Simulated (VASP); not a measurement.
# CsLi2: relaxation of cell and atoms with PBE

Crystal: CsLi2.

```
CELL_PARAMETERS angstrom
7.89034 0.00000 0.00000
0.00000 7.89034 0.00000
0.00000 0.00000 7.89034
ATOMIC_POSITIONS crystal
Cs 0.00000 0.00000 0.00000
Cs 0.50000 0.50000 0.50000
Li 0.25000 0.25000 0.25000
Li 0.25000 0.75000 0.75000
Li 0.75000 0.75000 0.25000
Li 0.75000 0.25000 0.75000
```

```
Program                : VASP 6.6.1
Task                   : relaxation of cell and atoms
Functional             : PBE
Potentials or basis    : VASP PAW PBE potentials, release 64 (Cs_sv, Li_sv)
Cutoff                 : 600 eV
k mesh                 : 6 × 6 × 6
Occupations            : gaussian, width 0.1 eV
Spin                   : no spin polarisation
Dipole correction      : no
Further INCAR settings : ALGO = Fast; EDIFF = 1e-06; IBRION = 2; EDIFFG = -0.01; NSW = 100; ISIF = 3
```

The relaxed volume is 102.72 Å³/atom, the relaxed cell is a = 8.510 Å, b = 8.510 Å, c = 8.510 Å, α = 90.00°, β = 90.00°, γ = 90.00° and the space group after relaxing (to 0.1 Å) is Pn-3m (No. 224). The energy gained by relaxing is 14.2 meV/atom and the ionic steps are 6. The pressure after relaxing is 0.0 GPa. The band gap on the k mesh is zero (bands 15 and 16 overlap by 0.58 eV).

Step by step:
```tsv
step	energy change (eV)	largest force (eV/Å)	pressure (GPa)	volume (Å³)
1	0.0000	0.0000	0.21	491.23
2	-0.0093	0.0000	0.19	498.74
3	-0.0346	0.0000	0.16	521.72
4	-0.0711	0.0000	0.09	569.78
5	-0.0712	0.0000	-0.09	674.57
6	-0.0851	0.0000	0.01	616.32
```

Final structure:
```
CELL_PARAMETERS angstrom
8.51012 0.00000 0.00000
0.00000 8.51012 0.00000
0.00000 0.00000 8.51012
ATOMIC_POSITIONS crystal
Cs 0.00000 0.00000 0.00000
Cs 0.50000 0.50000 0.50000
Li 0.25000 0.25000 0.25000
Li 0.25000 0.75000 0.75000
Li 0.75000 0.75000 0.25000
Li 0.75000 0.25000 0.75000
```

Levels at points of the mesh, in eV from the Fermi level:
| k point | band 12 | band 13 | band 14 | band 15 | band 16 | band 17 |
| --- | --- | --- | --- | --- | --- | --- |
| (0.00, 0.00, 0.00) | -10.56 | -1.42 | 0.28 | 0.28 | 0.28 | 0.46 |
| (0.50, 0.00, 0.00) | -10.56 | -0.91 | -0.91 | 0.28 | 0.28 | 0.93 |
| (0.50, 0.50, 0.00) | -10.56 | -0.59 | -0.59 | -0.30 | -0.30 | 0.93 |
| (0.50, 0.50, 0.50) | -10.56 | -0.36 | -0.19 | -0.19 | -0.19 | 0.13 |

Wall time 27 min on 1 thread of AMD EPYC 9R45 96-Core Processor (Zen 5), with other jobs on the host, peak memory 0.72 GiB.

Caveat: the cutoff is under 1.25 times the usual one of these potentials, so pressure, stress and relaxed cells hold a basis-set (Pulay) error; the volume moved by over 15 % at a fixed basis, so the end points are rough; spin-orbit coupling is left out, which moves the levels of the heavy elements.
